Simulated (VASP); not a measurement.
Wanted: the native input for a VASP 6.6.1 run.

```
Task                   : single point
Functional             : PBEsol
Potentials or basis    : VASP PAW PBE potentials, release 64 (B, P)
Cutoff                 : 520 eV
k mesh                 : 8 × 8 × 6
Occupations            : gaussian, width 0.02 eV
Spin                   : no spin polarisation
Dipole correction      : no
Further INCAR settings : ALGO = Normal; EDIFF = 1e-06; NBANDS = 16
```

The structure of BP lies in POSCAR:

```
BP
1.0
    2.1583962207      2.1583962207      0.0000000000
   -2.2855268881      2.2855268881      0.0000000000
    0.0000000000      0.0000000000      4.5710537763
B P
2 2
Direct
    0.0000000000      0.0000000000      0.0014942208
    0.5000000000      0.5000000000      0.5014942208
    0.5000000000      0.0000000000      0.7485057792
    0.0000000000      0.5000000000      0.2485057792
```

This cell differs from its parent crystal: uniaxial strain along a: -4.5 %.

These files were run (other wordings do the same):

INCAR

```
PREC = Accurate ; ENCUT = 520
EDIFF = 1E-6 ; ISMEAR = 0
SIGMA = 0.02 ; LREAL = F
LASPH = T ; NELM = 60
ALGO = Normal ; ISIF = 2
LWAVE = F ; LCHARG = T
GGA = PS ; LELF = T
LVHAR = T ; NBANDS = 16
```

KPOINTS

```
regular mesh
0
Gamma
  8 8 6
```

Potentials or basis: VASP PAW PBE potentials, release 64 (B, P).

Command:

```bash
$ cat potpaw_PBE.64/B/POTCAR potpaw_PBE.64/P/POTCAR > POTCAR
$ mpirun -np 1 vasp_std > vasp.out
```

Results of the run:

```json
{"Pressure": "4.7 GPa", "Largest force": "0.230 eV/Å", "Band gap on the k mesh": "0.59 eV"}
```

Caveat: the cell differs from its parent crystal (uniaxial strain along a: -4.5 %); the PAW data sets were made with another functional, which shifts forces and pressure a little.

Wall time 17 s on 1 thread of Intel(R) Xeon(R) 6975P-C (Granite Rapids) (shared host), peak memory 0.18 GiB.
